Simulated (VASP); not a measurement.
Crystal: BiTe.

```
Bi Te
1.0
     0.00000    3.23500    3.23500
     3.23500    0.00000    3.23500
     3.23500    3.23500    0.00000
Bi Te
1 1
Direct
  0.00000 0.00000 0.00000
  0.50000 0.50000 0.50000
```

Base run:

| Item | Value |
| --- | --- |
| Program | VASP 6.6.1 |
| Functional | PBE |
| Potentials or basis | VASP PAW PBE potentials, release 64 (Bi_d, Te) |
| Cutoff | 500 eV |
| k mesh | 7 × 7 × 7 |
| Occupations | gaussian, width 0.019 eV |
| Spin | no spin polarisation |

Its results: band gap on the k mesh zero (an odd number of electrons rules out a gap without spin polarisation); pressure 0.9 GPa.

The run is repeated on the same cell with these changes: functional from PBE to r2SCAN; cutoff from 500 eV to 550 eV; occupations from gaussian, width 0.019 eV to fermi-dirac, width 0.01 eV. What comes out?

Band gap on the k mesh zero (an odd number of electrons rules out a gap without spin polarisation); pressure 0.0 GPa.

Caveats: spin-orbit coupling is left out, which moves the levels of the heavy elements; an odd number of electrons without spin polarisation forces a metal; a magnetic or distorted state may lie lower; the PAW data sets were made with another functional, which shifts forces and pressure a little (at least some runs).

Wall-clock times with 2 atoms in the input: PBE single point, 35 s; r2SCAN single point, 2.1 min. They ran on one MPI rank of Intel Xeon 8481C. Launch command: `mpirun -np 1 vasp_std > vasp.out`. This isn't a like-for-like benchmark. The hosts were shared with other jobs, which can slow a run.
